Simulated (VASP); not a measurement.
# TeOs (P4/mmm) in VASP: further runs, part 2 of 2

VASP 6.6.1.

## Step 4: Relaxation of cell and atoms, PBE

INCAR reads:

```
SYSTEM = TeOs
ALGO = Normal
EDIFF = 1E-7
EDIFFG = -0.04
ENCUT = 600
GGA = PE
IBRION = 2
ISIF = 3
ISMEAR = 0
LASPH = .True.
LCHARG = .False.
LREAL = .False.
LWAVE = .False.
NELM = 100
NSW = 90
PREC = Accurate
SIGMA = 0.1
```

KPOINTS reads:

```
k-points
0
Gamma
  6 6 4
  0 0 0
```

POSCAR reads:

```
TeOs
1.0
    3.6111431400      0.0000000000      0.0000000000
    0.0000000000      3.6111431400      0.0000000000
    0.0000000000      0.0000000000      3.7697404900
Te Os
1 1
Direct
    0.5000000000      0.5000000000      0.5000000000
    0.0000000000      0.0000000000      0.0000000000
```

Potentials or basis: VASP PAW PBE potentials, release 64 (Te, Os).

Started as:

```bash
$ cat potpaw_PBE.64/Te/POTCAR potpaw_PBE.64/Os/POTCAR > POTCAR
$ mpirun -np 1 vasp_std > vasp.out
```

OUTCAR:

```text
SYSTEM = TeOs
   EDIFF = 1E-7
   EDIFFG = -0.04
   ENCUT = 600
   GGA = PE
   IBRION = 2
   ISIF = 3
   ISMEAR = 0
   LASPH = .True.
   LREAL = .False.
   NELM = 100
   NSW = 90
   PREC = Accurate

 ion  position               nearest neighbor table
   1  0.500  0.500  0.500-   2 3.17   2 3.17   2 3.17   2 3.17   2 3.17   2 3.17   2 3.17   2 3.17

   2  0.000  0.000  0.000-   1 3.17   1 3.17   1 3.17   1 3.17   1 3.17   1 3.17   1 3.17   1 3.17

  LATTYP: Found a simple tetragonal cell.
 ALAT       =     3.6111431400
 C/A-ratio  =     1.0439188766

  Lattice vectors:

 A1 = (   3.6111431400,   0.0000000000,   0.0000000000)
 A2 = (   0.0000000000,   3.6111431400,   0.0000000000)
 A3 = (   0.0000000000,   0.0000000000,   3.7697404900)

Analysis of symmetry for initial positions (statically):
=====================================================================
 Subroutine PRICEL returns:
 Original cell was already a primitive cell.

 Routine SETGRP: Setting up the symmetry group for a
 simple tetragonal supercell.

 Subroutine GETGRP returns: Found 16 space group operations
 (whereof 16 operations were pure point group operations)
 out of a pool of 16 trial point group operations.

The static configuration has the point symmetry D_4h.

Analysis of symmetry for dynamics (positions and initial velocities):
=====================================================================
 Subroutine PRICEL returns:
 Original cell was already a primitive cell.

 Routine SETGRP: Setting up the symmetry group for a
 simple tetragonal supercell.

 Subroutine GETGRP returns: Found 16 space group operations
 (whereof 16 operations were pure point group operations)
 out of a pool of 16 trial point group operations.

The dynamic configuration has the point symmetry D_4h.

 Subroutine INISYM returns: Found 16 space group operations
 (whereof 16 operations are pure point group operations),
 and found     1 'primitive' translations

----------------------------------------------------------------------------------------

                                     Primitive cell

  volume of cell :      49.1588

  direct lattice vectors                    reciprocal lattice vectors
     3.611143140  0.000000000  0.000000000     0.276920621  0.000000000  0.000000000
     0.000000000  3.611143140  0.000000000     0.000000000  0.276920621  0.000000000
     0.000000000  0.000000000  3.769740490     0.000000000  0.000000000  0.265270249

  length of vectors
     3.611143140  3.611143140  3.769740490     0.276920621  0.276920621  0.265270249

  position of ions in fractional coordinates (direct lattice)
     0.500000000  0.500000000  0.500000000
     0.000000000  0.000000000  0.000000000

  ion indices of the primitive-cell ions
   primitive index   ion index
                 1           1
                 2           2

----------------------------------------------------------------------------------------

 KPOINTS: k-points

Automatic generation of k-mesh.
 Grid dimensions read from file:
 generate k-points for:    6    6    4

 Generating k-lattice:

  Cartesian coordinates                     Fractional coordinates (reciprocal lattice)
     0.046153437  0.000000000  0.000000000     0.166666667  0.000000000  0.000000000
     0.000000000  0.046153437  0.000000000     0.000000000  0.166666667  0.000000000
     0.000000000  0.000000000  0.066317562     0.000000000  0.000000000  0.250000000

  Length of vectors
     0.046153437  0.046153437  0.066317562

  Shift w.r.t. Gamma in fractional coordinates (k-lattice)
     0.000000000  0.000000000  0.000000000

 Subroutine IBZKPT returns following result:
 ===========================================

 Found     30 irreducible k-points:

 Following reciprocal coordinates:
            Coordinates               Weight
  0.000000  0.000000  0.000000      1.000000
  0.166667  0.000000  0.000000      4.000000
  0.333333  0.000000  0.000000      4.000000
  0.500000  0.000000  0.000000      2.000000
  0.166667  0.166667  0.000000      4.000000
  0.333333  0.166667  0.000000      8.000000
[... 16 lines left out ...]
  0.333333  0.000000  0.500000      4.000000
  0.500000  0.000000  0.500000      2.000000
 [... further k-points ...]
   k-points           NKPTS =     30   k-points in BZ     NKDIM =     30   number of bands    NBANDS=     11
   number of dos      NEDOS =    301   number of ions     NIONS =      2
   total plane-waves  NPLWV =  27000
   dimension x,y,z NGX =    30 NGY =   30 NGZ =   30
   dimension x,y,z NGXF=    60 NGYF=   60 NGZF=   60
   ions per type =               1   1
   NGX,Y,Z   is equivalent  to a cutoff of  13.81, 13.81, 13.23 a.u.
   NGXF,Y,Z  is equivalent  to a cutoff of  27.62, 27.62, 26.46 a.u.
 SYSTEM =  TeOs
   PREC   = accura    normal or accurate (medium, high low for compatibility)
   ISTART =      0    job   : 0-new  1-cont  2-samecut
   ICHARG =      2    charge: 1-file 2-atom 10-const
   ISPIN  =      1    spin polarized calculation?
   LNONCOLLINEAR =      F non collinear calculations
   LSORBIT =      F    spin-orbit coupling
   LASPH  =      T    aspherical Exc in radial PAW
   ENCUT  =  600.0 eV  44.10 Ry    6.64 a.u.   7.21  7.21  7.53*2*pi/ulx,y,z
   NELM   =    100;   NELMIN=  2; NELMDL= -5     # of ELM steps
   EDIFF  = 0.1E-06   stopping-criterion for ELM
   LREAL  =      F    real-space projection
   EDIFFG = -.4E-01   stopping-criterion for IOM
   NSW    =     90    number of steps for IOM
   IBRION =      2    ionic relax: 0-MD 1-quasi-New 2-CG
   NFREE  =      1    steps in history (QN), initial steepest desc. (CG)
   ISIF   =      3    stress and relaxation
   ISYM   =      2    0-nonsym 1-usesym 2-fastsym
   POTIM  = 0.5000    time-step for ionic-motion
   TEBEG  =    0.0;   TEEND  =   0.0 temperature during run
   PSTRESS=    0.0 pullay stress
   NELECT =      14.0000    total number of electrons
   NUPDOWN=      -1.0000    fix difference up-down
   EMIN   =  10.00;   EMAX   =-10.00  energy-range for DOS
   EFERMI =   0.00;   METHOD = LEGACY
   ISMEAR =     0;   SIGMA  =   0.10  broadening in eV -4-tet -1-fermi 0-gaus
   EFERMI_NEDOS =   21; number of points for ismear=-14 and -15
   IALGO  =     38    algorithm
   IMIX   =      4    mixing-type and parameters
     AMIX     =   0.40;   BMIX     =  1.00
     AMIX_MAG =   1.60;   BMIX_MAG =  1.00
  volume/ion in A,a.u.               =      24.58       165.87
  Fermi-wavevector in a.u.,A,eV,Ry     =   1.077086  2.035398 15.784325  1.160115
  Thomas-Fermi vector in A             =   2.212989
   LORBIT       =      0    0 simple, 1 ext, 2 COOP (PROOUT), +10 PAW based schemes
   GGA     = PE    functional components
   LHFCALC =     F    Hartree Fock is set to
   AEXX    =    0.0000 exact exchange contribution
   IVDW    =     0    specifies the selected vdW correction
   LEPSILON=     F    determine dielectric tensor
   LRPA    =     F    only Hartree local field effects (RPA)
 conjugate gradient relaxation of ions
 non-spin polarized calculation
 Gauss-broadening in eV      SIGMA  =   0.10
  energy-cutoff  :      600.00
  volume of cell :       49.16
 maximum number of plane-waves:      1655
 NGX is ok and might be reduce to    30
   NGX = 15   NGY = 15   NGZ = 15

--------------------------------------- Ionic step        1  -------------------------------------------

 number of electron      14.0000000 magnetization

 Free energy of the ion-electron system (eV)
  ---------------------------------------------------
  ext. energy  EPLUGINS =         0.00000000
  ---------------------------------------------------
  free energy    TOTEN  =       -11.26247989 eV

  energy without entropy =      -11.24722202  energy(sigma->0) =      -11.25485095

 E-fermi :   6.5985     XC(G=0): -10.8519

 val. band max:        6.5848633609   @ k =   0.1667   0.0000   0.2500
 cond. band min:       6.6216297999   @ k =   0.3333   0.0000   0.5000
 fundamental gap:      0.0367664390
 Fermi energy:         6.5985171235

 k-point     1 :       0.0000    0.0000    0.0000
  band No.  band energies     occupation
      1      -6.3587      2.00000
      2       4.2333      2.00000
      3       4.2426      2.00000
      4       5.1846      2.00000
      5       5.8318      2.00000
      6       5.8318      2.00000
      7       6.0335      2.00000
      8       6.0335      2.00000
      9       6.1669      2.00000
     10       6.6332      0.62369
     11      13.7522      0.00000
[... 463 lines left out ...]
  energy  without entropy=      -12.4381070104  energy(sigma->0) =      -12.44400625

--------------------------------------- Ionic step        5  -------------------------------------------

 number of electron      14.0000000 magnetization

 Free energy of the ion-electron system (eV)
  ---------------------------------------------------
  ext. energy  EPLUGINS =         0.00000000
  ---------------------------------------------------
  free energy    TOTEN  =       -12.45127591 eV

  energy without entropy =      -12.43994485  energy(sigma->0) =      -12.44561038

 E-fermi :  10.7411     XC(G=0): -12.2715

 val. band max:       10.7363065404   @ k =   0.3333   0.0000   0.2500
 cond. band min:      10.7824587977   @ k =   0.3333   0.1667   0.5000
 fundamental gap:      0.0461522573
 Fermi energy:        10.7410851208

 k-point     1 :       0.0000    0.0000    0.0000
  band No.  band energies     occupation
      1      -4.6473      2.00000
      2       6.6633      2.00000
      3       6.6660      2.00000
      4       8.8924      2.00000
      5       9.6265      2.00000
      6       9.6265      2.00000
      7       9.6332      2.00000
      8       9.6332      2.00000
      9       9.8012      2.00000
     10      12.5598      0.00000
     11      18.4042      0.00000
[... 351 lines left out ...]
  FREE ENERGIE OF THE ION-ELECTRON SYSTEM (eV)
  ---------------------------------------------------
  free  energy   TOTEN  =       -12.4512759135 eV

  energy  without entropy=      -12.4399448478  energy(sigma->0) =      -12.44561038

 reached required accuracy - stopping structural energy minimisation
```

CONTCAR:

```text
TeOs
   1.00000000000000
     3.2924748273954552    0.0000000000000000    0.0000000000000000
     0.0000000000000000    3.2924748273954552    0.0000000000000000
    -0.0000000000000000    0.0000000000000000    3.4086149563130235
  Te              Os
     1     1
Direct
     0.5000000000000000    0.5000000000000000    0.5000000000000000
     0.0000000000000000    0.0000000000000000    0.0000000000000000

  0.00000000E+00  0.00000000E+00  0.00000000E+00
  0.00000000E+00  0.00000000E+00  0.00000000E+00
```

Run time: 40 s. Hardware: 1 thread of AMD EPYC 9R45 (Zen 5), shared host; peak memory 0.16 GiB.

What came out:

```yaml
Free_energy: -12.4513 eV
Relaxed_volume: 18.48 Å³/atom
Relaxed_cell: a = 3.292 Å, b = 3.292 Å, c = 3.409 Å, α = 90.00°, β = 90.00°, γ = 90.00°
Space_group_after_relaxing_to_0.1_Å: P4/mmm (No. 123)
Pressure_after_relaxing: -0.1 GPa
Band_gap_on_the_k_mesh: zero (bands 7 and 8 overlap by 2.14 eV)
```

Final structure:
```cif
data_structure
_symmetry_space_group_name_H-M 'P 1'
_symmetry_Int_Tables_number 1
_cell_length_a 3.2925
_cell_length_b 3.2925
_cell_length_c 3.4086
_cell_angle_alpha 90.000
_cell_angle_beta 90.000
_cell_angle_gamma 90.000
_cell_volume 36.95
loop_
_atom_site_label
_atom_site_type_symbol
_atom_site_fract_x
_atom_site_fract_y
_atom_site_fract_z
_atom_site_occupancy
Te1 Te 0.50000 0.50000 0.50000 1
Os1 Os 0.00000 0.00000 0.00000 1
```

Levels at points of the mesh, in eV from the Fermi level:
| k point | band 5 | band 6 | band 7 | band 8 | band 9 | band 10 |
| --- | --- | --- | --- | --- | --- | --- |
| (0.00, 0.00, 0.00) | -1.11 | -1.11 | -1.11 | -1.11 | -0.94 | 1.82 |
| (0.50, 0.00, 0.00) | -3.47 | -1.00 | 0.23 | 3.96 | 4.07 | 4.63 |
| (0.50, 0.50, 0.00) | -2.34 | -2.34 | -0.49 | 0.29 | 0.71 | 1.53 |
| (0.00, 0.00, 0.50) | -3.60 | -0.88 | -0.22 | 4.11 | 4.11 | 4.87 |
| (0.50, 0.00, 0.50) | -2.13 | -2.04 | -0.22 | 0.08 | 1.15 | 1.21 |
| (0.50, 0.50, 0.50) | 0.16 | 0.36 | 1.03 | 1.10 | 1.10 | 3.11 |

Caveat: the k points lie up to 0.46 Å⁻¹ apart in the final cell, too coarse for converged energies and pressures of a metal; the volume moved by over 15 % at a fixed basis, so the end points are rough; spin-orbit coupling is left out, which moves the levels of the heavy elements.

## Step 5: Relaxation of cell and atoms, PBE

INCAR reads:

```
SYSTEM = TeOs
  ALGO = Fast
  EDIFF = 1E-7
  EDIFFG = -0.04
  ENCUT = 600
  GGA = PE
  IBRION = 2
  ISIF = 3
  ISMEAR = 0
  LASPH = .TRUE.
  LCHARG = .FALSE.
  LREAL = .FALSE.
  LWAVE = .FALSE.
  NELM = 100
  NSW = 90
  PREC = Accurate
  SIGMA = 0.1
```

KPOINTS reads:

```
k-points
0
G
  6 6 6
  0 0 0
```

POSCAR reads:

```
TeOs
1.0
    3.2814866133      0.0000000000      0.0000000000
    0.0000000000      3.2814866133      0.0000000000
    0.0000000000      0.0000000000      3.4294246616
Te Os
1 1
Direct
    0.5000000000      0.5000000000      0.5000000000
    0.0000000000      0.0000000000      0.0000000000
```

Started as:

```bash
$ cat potpaw_PBE.64/Te/POTCAR potpaw_PBE.64/Os/POTCAR > POTCAR
$ mpirun -np 1 vasp_std > vasp.out
```

Wall time 86 s (1 thread of AMD EPYC 9R45 (Zen 5), shared host); peak memory 0.16 GiB.

The run converged. Its results:

- Free energy: -12.4760 eV
- Relaxed volume: 18.40 Å³/atom
- Relaxed cell: a = 3.219 Å, b = 3.219 Å, c = 3.551 Å, α = 90.00°, β = 90.00°, γ = 90.00°
- Space group after relaxing (to 0.1 Å): P4/mmm (No. 123)
- Energy gained by relaxing: 2.9 meV/atom
- Ionic steps: 13
- Pressure after relaxing: 0.0 GPa
- Band gap on the k mesh: zero (bands 7 and 8 overlap by 1.64 eV)

The path:
| step | energy change (eV) | largest force (eV/Å) | pressure (GPa) | volume (Å³) |
| --- | --- | --- | --- | --- |
| 1 | 0.0000 | 0.0000 | -0.21 | 36.93 |
| 2 | -0.0005 | 0.0000 | 0.35 | 36.80 |
| 3 | -0.0005 | 0.0000 | 0.69 | 36.72 |
| 4 | -0.0007 | 0.0000 | 0.69 | 36.72 |
| 5 | -0.0013 | 0.0000 | 0.68 | 36.72 |
| 6 | -0.0024 | 0.0000 | 0.65 | 36.72 |
| 7 | -0.0045 | 0.0000 | 0.63 | 36.70 |
| 8 | -0.0026 | 0.0000 | 0.59 | 36.64 |
| 9 | -0.0053 | 0.0000 | 0.61 | 36.69 |
| 10 | -0.0054 | 0.0000 | 0.59 | 36.67 |
| 11 | -0.0055 | 0.0000 | 0.59 | 36.68 |
| 12 | -0.0056 | 0.0000 | -0.38 | 36.88 |
| 13 | -0.0057 | 0.0000 | 0.03 | 36.80 |

Final structure:
```
CELL_PARAMETERS angstrom
3.21913 0.00000 0.00000
0.00000 3.21913 0.00000
0.00000 0.00000 3.55135
ATOMIC_POSITIONS crystal
Te 0.50000 0.50000 0.50000
Os 0.00000 0.00000 0.00000
```

Levels at points of the mesh, in eV from the Fermi level:
```tsv
k point	band 4	band 5	band 6	band 7	band 8	band 9	band 10	band 11
(0.00, 0.00, 0.00)	-2.57	-1.01	-1.01	-0.56	-0.56	-0.56	1.90	7.59
(0.50, 0.00, 0.00)	-3.32	-3.17	-0.87	0.69	4.01	4.13	4.26	6.19
(0.50, 0.50, 0.00)	-3.98	-2.49	-2.49	-0.72	0.32	0.68	2.24	7.62
(0.00, 0.00, 0.50)	-3.37	-3.37	-0.61	-0.53	4.35	4.35	5.01	5.94
(0.50, 0.00, 0.50)	-4.48	-1.89	-1.65	-0.11	0.01	1.43	1.70	8.86
(0.50, 0.50, 0.50)	-6.89	0.05	0.72	1.08	1.30	1.30	2.95	2.95
```

Caveat: spin-orbit coupling is left out, which moves the levels of the heavy elements.

## Step 6: Overview

| task | cell | k mesh | cutoff (eV) | smearing | gap on the mesh (eV) | pressure (GPa) | relaxed volume (Å³/atom) |
| --- | --- | --- | --- | --- | --- | --- | --- |
| single point | a = 3.293, b = 6.586, c = 6.835 Å, 8 atoms, atomic positions A | 6 × 4 × 4 | 520 | gaussian 0.2 eV | none | 0.0 | - |
| single point | a = 3.281, b = 3.281, c = 3.429 Å, 2 atoms, atomic positions B | 6 × 6 × 4 | 520 | gaussian 0.1 eV | none | 0.0 | - |
| relaxation of cell and atoms | relaxed from a = 3.611, b = 3.611, c = 3.770 Å, 2 atoms, atomic positions B | 6 × 6 × 4 | 600 | gaussian 0.1 eV | none | -0.1 | 18.48 |
| relaxation of cell and atoms | relaxed from a = 3.281, b = 3.281, c = 3.429 Å, 2 atoms, atomic positions B | 6 × 6 × 6 | 600 | gaussian 0.1 eV | none | 0.0 | 18.40 |

Alike in all rows: level PBE; potentials or basis VASP PAW PBE potentials, release 64 (Te, Os); no spin polarisation.

Caveats: some runs use coarse meshes; spin-orbit coupling is left out, which moves the levels of the heavy elements; the volume moved by over 15 % at a fixed basis, so the end points are rough (at least some runs).

Absolute energies hang on the potentials; compare differences alone.
